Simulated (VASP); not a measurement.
# Si16Ge (a cell with a defect) in VASP: single point with PBE

Aim: the single point of Si16Ge (a cell with a defect) with PBE.

All numbers are computed with VASP 6.6.1; they aren't measurements. Logs are shortened: lines on timing, memory, paths and dates and some standing lists are left out, and cuts for length are marked.

### Step 1. The cell of the first run

The cell holds a defect, 17 atoms: a = 7.679 Å, b = 7.679 Å, c = 7.679 Å, α = 60.00°, β = 60.00°, γ = 60.00°.

### Step 2. Single point, PBE

File INCAR:

```
PREC = Accurate
ENCUT = 520
EDIFF = 1E-6
ISMEAR = 0
SIGMA = 0.02
LREAL = Auto
LASPH = T
NELM = 60
ALGO = Normal
ISIF = 2
LWAVE = F
LCHARG = F
GGA = PE
NBANDS = 53
```

File KPOINTS:

```
regular mesh
0
Gamma
  2 2 2
```

File POSCAR:

```
Si16Ge
1.0
    0.0000000000      5.4300000000      5.4300000000
    5.4300000000      0.0000000000      5.4300000000
    5.4300000000      5.4300000000      0.0000000000
Si Ge
16 1
Direct
   -0.0257620626      0.0773799263     -0.0261103131
    0.1280338858      0.1379996317      0.1276051565
    0.0173186924     -0.0136015654      0.4978555249
    0.1280464088      0.1380009208      0.6057664825
    0.0128955801      0.5102204420      0.0126740331
    0.1011266114      0.6966229282      0.1008393186
    0.0129007366      0.5102132597      0.4636395948
    0.1575600368      0.6147992634      0.6135346225
    0.4982976980     -0.0136991713      0.0169651013
    0.6060820442      0.1381148250      0.1276174033
    0.4982997238     -0.0136971455      0.4978669429
    0.6482488029      0.0554622468      0.6478596685
    0.4639012891      0.5102966851      0.0126171271
    0.6138151934      0.6147111418      0.1573091160
    0.5218999079      0.4342744936      0.5216273481
    0.6138157459      0.6147122468      0.6135929098
    0.8150617864      0.5546465009      0.8148621547
```

Potentials or basis: VASP PAW PBE potentials, release 64 (Si, Ge_d).

Command:

```bash
$ cat potpaw_PBE.64/Si/POTCAR potpaw_PBE.64/Ge_d/POTCAR > POTCAR
$ mpirun -np 1 vasp_std > vasp.out
```

OUTCAR:

```text
PREC = Accurate
   ENCUT = 520
   EDIFF = 1E-6
   ISMEAR = 0
   LREAL = Auto
   LASPH = T
   NELM = 60
   ISIF = 2
   GGA = PE

 ion  position               nearest neighbor table
   1  0.974  0.077  0.974-   4 2.34   2 2.34  10 2.34   6 2.39  17 2.99
   2  0.128  0.138  0.128-   3 2.33   9 2.33   5 2.34   1 2.34
   3  0.017  0.986  0.498-   4 2.33   2 2.33   8 2.33  12 2.34
   4  0.128  0.138  0.606-   3 2.33  11 2.33   7 2.34   1 2.34
   5  0.013  0.510  0.013-   6 2.32   2 2.34  17 2.45  14 2.51   8 2.51
   6  0.101  0.697  0.101-  13 2.32   5 2.32   7 2.32   1 2.39
   7  0.013  0.510  0.464-   6 2.32   4 2.34  17 2.45  16 2.51   8 2.51
   8  0.158  0.615  0.614-  15 2.32   3 2.33  17 2.44   5 2.51   7 2.51
   9  0.498  0.986  0.017-  10 2.33   2 2.33  14 2.33  12 2.34
  10  0.606  0.138  0.128-  11 2.33   9 2.33  13 2.34   1 2.34
  11  0.498  0.986  0.498-   4 2.33  10 2.33  16 2.33  12 2.34
  12  0.648  0.055  0.648-   3 2.34  11 2.34   9 2.34  15 2.38
  13  0.464  0.510  0.013-   6 2.32  10 2.34  17 2.45  14 2.51  16 2.51
  14  0.614  0.615  0.157-  15 2.32   9 2.33  17 2.44  13 2.51   5 2.51
  15  0.522  0.434  0.522-  14 2.32  16 2.32   8 2.32  12 2.38
  16  0.614  0.615  0.614-  15 2.32  11 2.33  17 2.44  13 2.51   7 2.51
  17  0.815  0.555  0.815-  14 2.44  16 2.44   8 2.44  13 2.45   5 2.45   7 2.45   1 2.99

  LATTYP: Found a face centered cubic cell.
 ALAT       =    10.8600000000

  Lattice vectors:

 A1 = (   0.0000000000,   5.4300000000,   5.4300000000)
 A2 = (   5.4300000000,   0.0000000000,   5.4300000000)
 A3 = (   5.4300000000,   5.4300000000,   0.0000000000)

Analysis of symmetry for initial positions (statically):
=====================================================================
 Subroutine PRICEL returns:
 Original cell was already a primitive cell.

 Routine SETGRP: Setting up the symmetry group for a
 face centered cubic supercell.

 Subroutine GETGRP returns: Found  1 space group operations
 (whereof  1 operations were pure point group operations)
 out of a pool of 48 trial point group operations.

The static configuration has the point symmetry C_1 .

Analysis of symmetry for dynamics (positions and initial velocities):
=====================================================================
 Subroutine PRICEL returns:
 Original cell was already a primitive cell.

 Routine SETGRP: Setting up the symmetry group for a
 face centered cubic supercell.

 Subroutine GETGRP returns: Found  1 space group operations
 (whereof  1 operations were pure point group operations)
 out of a pool of 48 trial point group operations.

The dynamic configuration has the point symmetry C_1 .

 Subroutine INISYM returns: Found  1 space group operations
 (whereof  1 operations are pure point group operations),
 and found     1 'primitive' translations

----------------------------------------------------------------------------------------

                                     Primitive cell

  volume of cell :     320.2060

  direct lattice vectors                    reciprocal lattice vectors
     0.000000000  5.430000000  5.430000000    -0.092081031  0.092081031  0.092081031
     5.430000000  0.000000000  5.430000000     0.092081031 -0.092081031  0.092081031
     5.430000000  5.430000000  0.000000000     0.092081031  0.092081031 -0.092081031

  length of vectors
     7.679179644  7.679179644  7.679179644     0.159489025  0.159489025  0.159489025

  position of ions in fractional coordinates (direct lattice)
     0.974237937  0.077379926  0.973889687
     0.128033886  0.137999632  0.127605157
     0.017318692  0.986398435  0.497855525
     0.128046409  0.138000921  0.605766483
     0.012895580  0.510220442  0.012674033
     0.101126611  0.696622928  0.100839319
[... 9 lines left out ...]
     0.613815746  0.614712247  0.613592910
     0.815061786  0.554646501  0.814862155

  ion indices of the primitive-cell ions
   primitive index   ion index
                 1           1
                 2           2
                 3           3
                 4           4
                 5           5
                 6           6
[... 9 lines left out ...]
                16          16
                17          17

----------------------------------------------------------------------------------------

 KPOINTS: regular mesh

Automatic generation of k-mesh.
 Grid dimensions read from file:
 generate k-points for:    2    2    2

 Generating k-lattice:

  Cartesian coordinates                     Fractional coordinates (reciprocal lattice)
    -0.046040516  0.046040516  0.046040516     0.500000000  0.000000000  0.000000000
     0.046040516 -0.046040516  0.046040516     0.000000000  0.500000000  0.000000000
     0.046040516  0.046040516 -0.046040516     0.000000000  0.000000000  0.500000000

  Length of vectors
     0.079744512  0.079744512  0.079744512

  Shift w.r.t. Gamma in fractional coordinates (k-lattice)
     0.000000000  0.000000000  0.000000000

 Subroutine IBZKPT returns following result:
 ===========================================

 Found      8 irreducible k-points:

 Following reciprocal coordinates:
            Coordinates               Weight
  0.000000  0.000000  0.000000      1.000000
  0.500000  0.000000  0.000000      1.000000
  0.000000  0.500000  0.000000      1.000000
  0.000000  0.000000  0.500000      1.000000
  0.500000  0.500000  0.500000      1.000000
  0.500000  0.500000  0.000000      1.000000
  0.000000  0.500000  0.500000      1.000000
  0.500000  0.000000  0.500000      1.000000
   k-points           NKPTS =      8   k-points in BZ     NKDIM =      8   number of bands    NBANDS=     53
   number of dos      NEDOS =    301   number of ions     NIONS =     17
   total plane-waves  NPLWV = 216000
   dimension x,y,z NGX =    60 NGY =   60 NGZ =   60
   dimension x,y,z NGXF=   120 NGYF=  120 NGZF=  120
   ions per type =              16   1
   NGX,Y,Z   is equivalent  to a cutoff of  12.99, 12.99, 12.99 a.u.
   NGXF,Y,Z  is equivalent  to a cutoff of  25.98, 25.98, 25.98 a.u.
 SYSTEM =  unknown system
   PREC   = accura    normal or accurate (medium, high low for compatibility)
   ISTART =      0    job   : 0-new  1-cont  2-samecut
   ICHARG =      2    charge: 1-file 2-atom 10-const
   ISPIN  =      1    spin polarized calculation?
   LNONCOLLINEAR =      F non collinear calculations
   LSORBIT =      F    spin-orbit coupling
   LASPH  =      T    aspherical Exc in radial PAW
   ENCUT  =  520.0 eV  38.22 Ry    6.18 a.u.  14.28 14.28 14.28*2*pi/ulx,y,z
   NELM   =     60;   NELMIN=  2; NELMDL= -5     # of ELM steps
   EDIFF  = 0.1E-05   stopping-criterion for ELM
   LREAL  =      T    real-space projection
   EDIFFG = 0.1E-04   stopping-criterion for IOM
   NSW    =      0    number of steps for IOM
   IBRION =     -1    ionic relax: 0-MD 1-quasi-New 2-CG
   NFREE  =      0    steps in history (QN), initial steepest desc. (CG)
   ISIF   =      2    stress and relaxation
   ISYM   =      2    0-nonsym 1-usesym 2-fastsym
   POTIM  = 0.5000    time-step for ionic-motion
   TEBEG  =    0.0;   TEEND  =   0.0 temperature during run
   PSTRESS=    0.0 pullay stress
   NELECT =      78.0000    total number of electrons
   NUPDOWN=      -1.0000    fix difference up-down
   EMIN   =  10.00;   EMAX   =-10.00  energy-range for DOS
   EFERMI =   0.00;   METHOD = LEGACY
   ISMEAR =     0;   SIGMA  =   0.02  broadening in eV -4-tet -1-fermi 0-gaus
   EFERMI_NEDOS =   21; number of points for ismear=-14 and -15
   IALGO  =     38    algorithm
   IMIX   =      4    mixing-type and parameters
     AMIX     =   0.40;   BMIX     =  1.00
     AMIX_MAG =   1.60;   BMIX_MAG =  1.00
  volume/ion in A,a.u.               =      18.84       127.11
  Fermi-wavevector in a.u.,A,eV,Ry     =   1.022421  1.932096 14.222785  1.045345
  Thomas-Fermi vector in A             =   2.156100
   LORBIT       =      0    0 simple, 1 ext, 2 COOP (PROOUT), +10 PAW based schemes
   GGA     = PE    functional components
   LHFCALC =     F    Hartree Fock is set to
   AEXX    =    0.0000 exact exchange contribution
   IVDW    =     0    specifies the selected vdW correction
   LEPSILON=     F    determine dielectric tensor
   LRPA    =     F    only Hartree local field effects (RPA)
 non-spin polarized calculation
 Gauss-broadening in eV      SIGMA  =   0.02
  energy-cutoff  :      520.00
  volume of cell :      320.21
 maximum number of plane-waves:      8646
 NGX is ok and might be reduce to    60

 number of electron      78.0000001 magnetization

 Free energy of the ion-electron system (eV)
  ---------------------------------------------------
  ext. energy  EPLUGINS =         0.00000000
  ---------------------------------------------------
  free energy    TOTEN  =       -86.35730134 eV

  energy without entropy =      -86.35730134  energy(sigma->0) =      -86.35730134

 E-fermi :   6.6372     XC(G=0):  -9.7731

 val. band max:        6.5601125794   @ k =   0.0000   0.5000   0.0000
 cond. band min:       6.7159033472   @ k =   0.0000   0.0000   0.0000
 fundamental gap:      0.1557907678
 Fermi energy:         6.6371748063

 k-point     1 :       0.0000    0.0000    0.0000
  band No.  band energies     occupation
      1     -17.9175      2.00000
      2     -17.9175      2.00000
      3     -17.7875      2.00000
      4     -17.7875      2.00000
      5     -17.7817      2.00000
      6      -6.3425      2.00000
[... 43 lines left out ...]
     50       8.6113      0.00000
     51       8.8307      0.00000

 k-point     2 :       0.5000    0.0000    0.0000
  band No.  band energies     occupation
      1     -17.9175      2.00000
      2     -17.9175      2.00000
      3     -17.7875      2.00000
      4     -17.7875      2.00000
      5     -17.7817      2.00000
      6      -5.9173      2.00000
[... 43 lines left out ...]
     50       9.7378      0.00000
     51      10.1009      0.00000

 k-point     3 :       0.0000    0.5000    0.0000
  band No.  band energies     occupation
      1     -17.9175      2.00000
      2     -17.9175      2.00000
      3     -17.7875      2.00000
      4     -17.7875      2.00000
      5     -17.7817      2.00000
      6      -5.9926      2.00000
[... 43 lines left out ...]
     50       9.8345      0.00000
     51      10.0616      0.00000

 k-point     4 :       0.0000    0.0000    0.5000
  band No.  band energies     occupation
      1     -17.9175      2.00000
      2     -17.9175      2.00000
      3     -17.7875      2.00000
      4     -17.7875      2.00000
      5     -17.7817      2.00000
      6      -5.9173      2.00000
[... 43 lines left out ...]
     50       9.7379      0.00000
     51      10.1010      0.00000

 k-point     5 :       0.5000    0.5000    0.5000
  band No.  band energies     occupation
      1     -17.9175      2.00000
      2     -17.9175      2.00000
      3     -17.7875      2.00000
      4     -17.7875      2.00000
      5     -17.7817      2.00000
      6      -5.9173      2.00000
[... 43 lines left out ...]
     50       9.7379      0.00000
     51      10.1013      0.00000

 k-point     6 :       0.5000    0.5000    0.0000
  band No.  band energies     occupation
      1     -17.9175      2.00000
      2     -17.9175      2.00000
      3     -17.7875      2.00000
      4     -17.7875      2.00000
      5     -17.7817      2.00000
      6      -5.8082      2.00000
[... 43 lines left out ...]
     50      10.3856      0.00000
     51      10.4225      0.00000

 k-point     7 :       0.0000    0.5000    0.5000
  band No.  band energies     occupation
      1     -17.9175      2.00000
      2     -17.9175      2.00000
      3     -17.7875      2.00000
      4     -17.7875      2.00000
      5     -17.7817      2.00000
      6      -5.8082      2.00000
[... 43 lines left out ...]
     50      10.3856      0.00000
     51      10.4225      0.00000

 k-point     8 :       0.5000    0.0000    0.5000
  band No.  band energies     occupation
      1     -17.9175      2.00000
      2     -17.9175      2.00000
      3     -17.7875      2.00000
      4     -17.7875      2.00000
      5     -17.7817      2.00000
      6      -5.8082      2.00000
[... 43 lines left out ...]
     50      10.3856      0.00000
     51      10.4225      0.00000
 [bands above 51 left out]

------------------------ aborting loop because EDIFF is reached ----------------------------------------

  FORCE on cell =-STRESS in cart. coord.  units (eV):
  Direction    XX          YY          ZZ          XY          YZ          ZX
  --------------------------------------------------------------------------------------
  -------------------------------------------------------------------------------------
  Total       10.8882459     10.8930229     10.8917197      1.2757451      1.2759094     -1.2750003
  in kB       54.4802406     54.5041431     54.4976224      6.3832961      6.3841186     -6.3795695
  external PRESSURE =      54.4940020 kB  Pullay stress =       0.0000000 kB

 VOLUME and BASIS-vectors are now :
 -----------------------------------------------------------------------------
  energy-cutoff  :      520.00
  volume of cell :      320.21
      direct lattice vectors                 reciprocal lattice vectors
     0.000000000  5.430000000  5.430000000    -0.092081031  0.092081031  0.092081031
     5.430000000  0.000000000  5.430000000     0.092081031 -0.092081031  0.092081031
     5.430000000  5.430000000  0.000000000     0.092081031  0.092081031 -0.092081031

 POSITION                                       TOTAL-FORCE (eV/Angst)
 -----------------------------------------------------------------------------------
      5.70839     10.57833      5.71028        -0.001460      0.002608     -0.002800
      1.44223      1.38812      1.44456         0.001046     -0.004432      0.001770
      8.05950      2.79740      5.45018        -0.002536      0.001440      0.003112
      4.03866      3.98460      1.44464         0.005044     -0.002082      0.002172
      2.83932      0.13884      2.84052        -0.007256     -0.007052     -0.004046
      4.33022      1.09667      4.33178         0.000184      0.000514     -0.003588
[... 9 lines left out ...]
      6.66970      6.66483      6.67091        -0.007848     -0.002743     -0.004075
      7.43643      8.85049      7.43752         0.001399     -0.002057      0.012570
 -----------------------------------------------------------------------------------
    total drift:                                0.000511     -0.001070     -0.000102

  FREE ENERGIE OF THE ION-ELECTRON SYSTEM (eV)
  ---------------------------------------------------
  free  energy   TOTEN  =       -86.3573013407 eV

  energy  without entropy=      -86.3573013397  energy(sigma->0) =      -86.35730134
```

It took 4.1 min on 1 thread of Intel Xeon 6975P-C (Granite Rapids), shared host; peak memory 0.5 GiB.

Results:

```
Free energy            : -86.3573 eV
Pressure               : 5.4 GPa
Largest force          : 0.019 eV/Å
Band gap on the k mesh : 0.16 eV
```

Forces in eV/Å, atoms in the order of the input:
```
Si  -0.001  0.003 -0.003
Si   0.001 -0.004  0.002
Si  -0.003  0.001  0.003
Si   0.005 -0.002  0.002
Si  -0.007 -0.007 -0.004
Si   0.000  0.001 -0.004
Si   0.009  0.007 -0.004
Si  -0.007  0.007 -0.003
Si   0.005 -0.001 -0.002
Si  -0.002  0.001  0.002
Si   0.000 -0.005 -0.001
Si  -0.003  0.004 -0.005
Si  -0.005  0.005  0.003
Si   0.002  0.008 -0.004
Si   0.012 -0.011  0.009
Si  -0.008 -0.003 -0.004
Ge   0.001 -0.002  0.013
```

Stress tensor (GPa, compression positive):
```
 5.45  0.64 -0.64
 0.64  5.45  0.64
-0.64  0.64  5.45
```

Caveat: the k points lie up to 0.50 Å⁻¹ apart.
